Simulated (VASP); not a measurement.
# BAs (F-43m) in VASP: notebook

Runs on BAs. Level: r2SCAN. Tasks: single point.

All numbers are computed with VASP 6.6.1; they aren't measurements. Logs are shortened: lines on timing, memory, paths and dates and some standing lists are left out, and cuts for length are marked.

## (1) The cell of the first run

Symmetry: F-43m, No. 216, cubic system. The conventional cell has a = 4.784 Å, b = 4.784 Å, c = 4.784 Å, α = 90.00°, β = 90.00°, γ = 90.00°. B (site symmetry -43m) has 4 As at 2.07 Å within 2.7 Å. Within 2.7 Å of As (site symmetry -43m) lie 4 B at 2.07 Å.

## (2) Single point, r2SCAN

File POSCAR:

```
BAs
1.0
    0.0000000000      2.3919223272      2.3919223272
    2.3919223272      0.0000000000      2.3919223272
    2.3919223272      2.3919223272      0.0000000000
B As
1 1
Direct
    0.0000000000      0.0000000000      0.0000000000
    0.7500000000      0.7500000000      0.7500000000
```

File INCAR.step1:

```
PREC = Accurate ; ENCUT = 550
ISMEAR = 0 ; SIGMA = 0.01
LREAL = False ; LASPH = True
NELM = 120 ; NBANDS = 11
GGA = PE ; ALGO = Normal
EDIFF = 1E-5 ; LWAVE = True
LCHARG = False ; GGA_COMPAT = False
```

File INCAR.step2:

```
PREC = Accurate ; ENCUT = 550
EDIFF = 1E-6 ; ISMEAR = 0
SIGMA = 0.01 ; LREAL = False
LASPH = True ; NELM = 120
ALGO = Normal ; ISIF = 2
LWAVE = False ; LCHARG = True
METAGGA = R2SCAN ; LMIXTAU = True
LELF = True ; LVHAR = True
NBANDS = 11 ; ISTART = 1
GGA_COMPAT = False
```

File KPOINTS:

```
Automatic mesh
0
Gamma
  10 10 10
```

Potentials or basis: VASP PAW PBE potentials, release 64 (B, As).

Command:

```sh
$ cat potpaw_PBE.64/B/POTCAR potpaw_PBE.64/As/POTCAR > POTCAR
$ cp INCAR.step1 INCAR
$ mpirun -np 1 vasp_std > vasp.out
$ cp INCAR.step2 INCAR
$ mpirun -np 1 vasp_std > vasp.out
```

OUTCAR:

```text
PREC = Accurate
   ENCUT = 550
   EDIFF = 1E-6
   ISMEAR = 0
   LREAL = False
   LASPH = True
   NELM = 120
   ISIF = 2
   METAGGA = R2SCAN
   ISTART = 1

 ion  position               nearest neighbor table
   1  0.000  0.000  0.000-   2 2.07   2 2.07   2 2.07   2 2.07
   2  0.750  0.750  0.750-   1 2.07   1 2.07   1 2.07   1 2.07

  LATTYP: Found a face centered cubic cell.
 ALAT       =     4.7838446544

  Lattice vectors:

 A1 = (   0.0000000000,   2.3919223272,   2.3919223272)
 A2 = (   2.3919223272,   0.0000000000,   2.3919223272)
 A3 = (   2.3919223272,   2.3919223272,   0.0000000000)

Analysis of symmetry for initial positions (statically):
=====================================================================
 Subroutine PRICEL returns:
 Original cell was already a primitive cell.

 Routine SETGRP: Setting up the symmetry group for a
 face centered cubic supercell.

 Subroutine GETGRP returns: Found 24 space group operations
 (whereof 24 operations were pure point group operations)
 out of a pool of 48 trial point group operations.

The static configuration has the point symmetry T_d .

Analysis of symmetry for dynamics (positions and initial velocities):
=====================================================================
 Subroutine PRICEL returns:
 Original cell was already a primitive cell.

 Routine SETGRP: Setting up the symmetry group for a
 face centered cubic supercell.

 Subroutine GETGRP returns: Found 24 space group operations
 (whereof 24 operations were pure point group operations)
 out of a pool of 48 trial point group operations.

The dynamic configuration has the point symmetry T_d .

 Subroutine INISYM returns: Found 24 space group operations
 (whereof 24 operations are pure point group operations),
 and found     1 'primitive' translations

----------------------------------------------------------------------------------------

                                     Primitive cell

  volume of cell :      27.3698

  direct lattice vectors                    reciprocal lattice vectors
     0.000000000  2.391922327  2.391922327    -0.209036888  0.209036888  0.209036888
     2.391922327  0.000000000  2.391922327     0.209036888 -0.209036888  0.209036888
     2.391922327  2.391922327  0.000000000     0.209036888  0.209036888 -0.209036888

  length of vectors
     3.382688995  3.382688995  3.382688995     0.362062511  0.362062511  0.362062511

  position of ions in fractional coordinates (direct lattice)
     0.000000000  0.000000000  0.000000000
     0.750000000  0.750000000  0.750000000

  ion indices of the primitive-cell ions
   primitive index   ion index
                 1           1
                 2           2

----------------------------------------------------------------------------------------

 KPOINTS: Automatic mesh

Automatic generation of k-mesh.
 Grid dimensions read from file:
 generate k-points for:   10   10   10

 Generating k-lattice:

  Cartesian coordinates                     Fractional coordinates (reciprocal lattice)
    -0.020903689  0.020903689  0.020903689     0.100000000  0.000000000  0.000000000
     0.020903689 -0.020903689  0.020903689     0.000000000  0.100000000  0.000000000
     0.020903689  0.020903689 -0.020903689     0.000000000  0.000000000  0.100000000

  Length of vectors
     0.036206251  0.036206251  0.036206251

  Shift w.r.t. Gamma in fractional coordinates (k-lattice)
     0.000000000  0.000000000  0.000000000

 Subroutine IBZKPT returns following result:
 ===========================================

 Found     47 irreducible k-points:

 Following reciprocal coordinates:
            Coordinates               Weight
  0.000000  0.000000  0.000000      1.000000
  0.100000  0.000000  0.000000      8.000000
  0.200000  0.000000  0.000000      8.000000
  0.300000  0.000000  0.000000      8.000000
  0.400000  0.000000  0.000000      8.000000
  0.500000  0.000000  0.000000      4.000000
[... 16 lines left out ...]
  0.300000  0.300000  0.000000      6.000000
  0.400000  0.300000  0.000000     24.000000
 [... further k-points ...]
   k-points           NKPTS =     47   k-points in BZ     NKDIM =     47   number of bands    NBANDS=     11
   number of dos      NEDOS =    301   number of ions     NIONS =      2
   total plane-waves  NPLWV =  21952
   dimension x,y,z NGX =    28 NGY =   28 NGZ =   28
   dimension x,y,z NGXF=    56 NGYF=   56 NGZF=   56
   ions per type =               1   1
   NGX,Y,Z   is equivalent  to a cutoff of  13.76, 13.76, 13.76 a.u.
   NGXF,Y,Z  is equivalent  to a cutoff of  27.52, 27.52, 27.52 a.u.
 SYSTEM =  unknown system
   PREC   = accura    normal or accurate (medium, high low for compatibility)
   ISTART =      1    job   : 0-new  1-cont  2-samecut
   ICHARG =      0    charge: 1-file 2-atom 10-const
   ISPIN  =      1    spin polarized calculation?
   LNONCOLLINEAR =      F non collinear calculations
   LSORBIT =      F    spin-orbit coupling
   LASPH  =      T    aspherical Exc in radial PAW
   ENCUT  =  550.0 eV  40.42 Ry    6.36 a.u.   6.47  6.47  6.47*2*pi/ulx,y,z
   NELM   =    120;   NELMIN=  2; NELMDL=  0     # of ELM steps
   EDIFF  = 0.1E-05   stopping-criterion for ELM
   LREAL  =      F    real-space projection
   EDIFFG = 0.1E-04   stopping-criterion for IOM
   NSW    =      0    number of steps for IOM
   IBRION =     -1    ionic relax: 0-MD 1-quasi-New 2-CG
   NFREE  =      0    steps in history (QN), initial steepest desc. (CG)
   ISIF   =      2    stress and relaxation
   ISYM   =      2    0-nonsym 1-usesym 2-fastsym
   POTIM  = 0.5000    time-step for ionic-motion
   TEBEG  =    0.0;   TEEND  =   0.0 temperature during run
   PSTRESS=    0.0 pullay stress
   NELECT =       8.0000    total number of electrons
   NUPDOWN=      -1.0000    fix difference up-down
   EMIN   =  10.00;   EMAX   =-10.00  energy-range for DOS
   EFERMI =   0.00;   METHOD = LEGACY
   ISMEAR =     0;   SIGMA  =   0.01  broadening in eV -4-tet -1-fermi 0-gaus
   EFERMI_NEDOS =   21; number of points for ismear=-14 and -15
   IALGO  =     38    algorithm
   IMIX   =      4    mixing-type and parameters
     AMIX     =   0.40;   BMIX     =  1.00
     AMIX_MAG =   1.60;   BMIX_MAG =  1.00
  volume/ion in A,a.u.               =      13.68        92.35
  Fermi-wavevector in a.u.,A,eV,Ry     =   1.086462  2.053115 16.060304  1.180399
  Thomas-Fermi vector in A             =   2.222599
   LORBIT       =      0    0 simple, 1 ext, 2 COOP (PROOUT), +10 PAW based schemes
   METAGGA = R2SCAN    functional components
   LHFCALC =     F    Hartree Fock is set to
   AEXX    =    0.0000 exact exchange contribution
   IVDW    =     0    specifies the selected vdW correction
   LEPSILON=     F    determine dielectric tensor
   LRPA    =     F    only Hartree local field effects (RPA)
 non-spin polarized calculation
 Gauss-broadening in eV      SIGMA  =   0.01
  energy-cutoff  :      550.00
  volume of cell :       27.37
 maximum number of plane-waves:       821
 NGX is ok and might be reduce to    28

 number of electron       8.0000000 magnetization

 Free energy of the ion-electron system (eV)
  ---------------------------------------------------
  ext. energy  EPLUGINS =         0.00000000
  ---------------------------------------------------
  free energy    TOTEN  =       -22.25669780 eV

  energy without entropy =      -22.25669780  energy(sigma->0) =      -22.25669780

 E-fermi :   6.0852     XC(G=0): -11.1138

 val. band max:        5.9755217593   @ k =   0.0000   0.0000   0.0000
 cond. band min:       7.3504839450   @ k =   0.4000   0.4000   0.0000
 fundamental gap:      1.3749621857
 Fermi energy:         6.0851924794

 k-point     1 :       0.0000    0.0000    0.0000
  band No.  band energies     occupation
      1     -10.1418      2.00000
      2       5.9755      2.00000
      3       5.9755      2.00000
      4       5.9755      2.00000
      5       9.4161      0.00000
      6       9.4161      0.00000
      7       9.4161      0.00000
      8      11.0706      0.00000
      9      16.3310      0.00000
     10      19.3993      0.00000
     11      19.3993      0.00000

 k-point     2 :       0.1000    0.0000    0.0000
  band No.  band energies     occupation
      1      -9.9699      2.00000
      2       4.5085      2.00000
      3       5.6554      2.00000
      4       5.6554      2.00000
      5       9.6412      0.00000
      6       9.8384      0.00000
      7       9.8384      0.00000
      8      11.9562      0.00000
      9      16.9829      0.00000
     10      18.3862      0.00000
     11      18.3862      0.00000

 k-point     3 :       0.2000    0.0000    0.0000
  band No.  band energies     occupation
      1      -9.4630      2.00000
      2       2.0302      2.00000
      3       5.0464      2.00000
      4       5.0464      2.00000
      5       9.4552      0.00000
      6      10.6016      0.00000
      7      10.6016      0.00000
      8      13.6996      0.00000
      9      17.6629      0.00000
     10      17.6629      0.00000
     11      17.9794      0.00000

 k-point     4 :       0.3000    0.0000    0.0000
  band No.  band energies     occupation
      1      -8.6591      2.00000
      2      -0.3685      2.00000
      3       4.5080      2.00000
      4       4.5080      2.00000
      5       9.1795      0.00000
      6      11.0334      0.00000
      7      11.0334      0.00000
      8      15.0889      0.00000
      9      18.0701      0.00000
     10      18.1492      0.00000
     11      18.1492      0.00000
[... 239 lines left out ...]
 k-point    22 :      -0.2000    0.2000    0.0000
  band No.  band energies     occupation
      1      -8.3824      2.00000
      2       0.2200      2.00000
      3       1.7208      2.00000
      4       4.6032      2.00000
      5      10.2188      0.00000
      6      11.3714      0.00000
      7      12.3632      0.00000
      8      13.5123      0.00000
      9      16.3455      0.00000
     10      19.3711      0.00000
     11      21.0401      0.00000

 k-point    23 :       0.3000    0.3000    0.0000
  band No.  band energies     occupation
      1      -8.1327      2.00000
      2       0.4730      2.00000
      3       2.6187      2.00000
      4       2.6187      2.00000
      5       7.5661      0.00000
      6       9.9610      0.00000
      7      14.9376      0.00000
      8      14.9376      0.00000
      9      17.7360      0.00000
     10      21.6607      0.00000
     11      21.9433      0.00000

 k-point    24 :       0.4000    0.3000    0.0000
  band No.  band energies     occupation
      1      -7.3660      2.00000
      2      -0.8424      2.00000
      3       1.8100      2.00000
      4       2.3067      2.00000
      5       7.8842      0.00000
      6       9.6842      0.00000
      7      15.3600      0.00000
      8      15.5919      0.00000
      9      18.8906      0.00000
     10      22.5312      0.00000
     11      22.6935      0.00000

 [... further k-points ...]

------------------------ aborting loop because EDIFF is reached ----------------------------------------

  FORCE on cell =-STRESS in cart. coord.  units (eV):
  Direction    XX          YY          ZZ          XY          YZ          ZX
  --------------------------------------------------------------------------------------
  -------------------------------------------------------------------------------------
  Total        0.0412546      0.0412546      0.0412546     -0.0000000      0.0000000     -0.0000000
  in kB        2.4149709      2.4149709      2.4149709     -0.0000000      0.0000000     -0.0000000
  external PRESSURE =       2.4149709 kB  Pullay stress =       0.0000000 kB

 VOLUME and BASIS-vectors are now :
 -----------------------------------------------------------------------------
  energy-cutoff  :      550.00
  volume of cell :       27.37
      direct lattice vectors                 reciprocal lattice vectors
     0.000000000  2.391922327  2.391922327    -0.209036888  0.209036888  0.209036888
     2.391922327  0.000000000  2.391922327     0.209036888 -0.209036888  0.209036888
     2.391922327  2.391922327  0.000000000     0.209036888  0.209036888 -0.209036888

 POSITION                                       TOTAL-FORCE (eV/Angst)
 -----------------------------------------------------------------------------------
      0.00000      0.00000      0.00000         0.000000      0.000000      0.000000
      3.58788      3.58788      3.58788        -0.000000     -0.000000     -0.000000
 -----------------------------------------------------------------------------------
    total drift:                                0.000000      0.000000      0.000000

  FREE ENERGIE OF THE ION-ELECTRON SYSTEM (eV)
  ---------------------------------------------------
  free  energy   TOTEN  =       -22.2566977979 eV

  energy  without entropy=      -22.2566977979  energy(sigma->0) =      -22.25669780
```

Wall time 96 s (1 thread of AMD EPYC (Zen 3), shared host); peak memory 0.14 GiB.

What came out:

```yaml
Free_energy: -22.2567 eV
Pressure: 0.2 GPa
Band_gap_on_the_k_mesh: 1.38 eV (least direct gap 3.44 eV)
```

Levels at points of the mesh, in eV from the valence-band top:
| k point | band 2 | band 3 | band 4 | band 5 | band 6 | band 7 |
| --- | --- | --- | --- | --- | --- | --- |
| (0.00, 0.00, 0.00) | 0.00 | 0.00 | 0.00 | 3.44 | 3.44 | 3.44 |
| (0.50, 0.00, 0.00) | -9.21 | -1.93 | -1.93 | 2.95 | 5.05 | 5.05 |
| (0.50, 0.50, 0.00) | -9.04 | -4.29 | -4.29 | 1.62 | 1.70 | 12.12 |

Caveat: the PAW data sets were made with another functional, which shifts forces and pressure a little. r2SCAN opens gaps a little over a GGA but as a rule still falls short of measured ones.

(Part 1 of 2 ends here.)
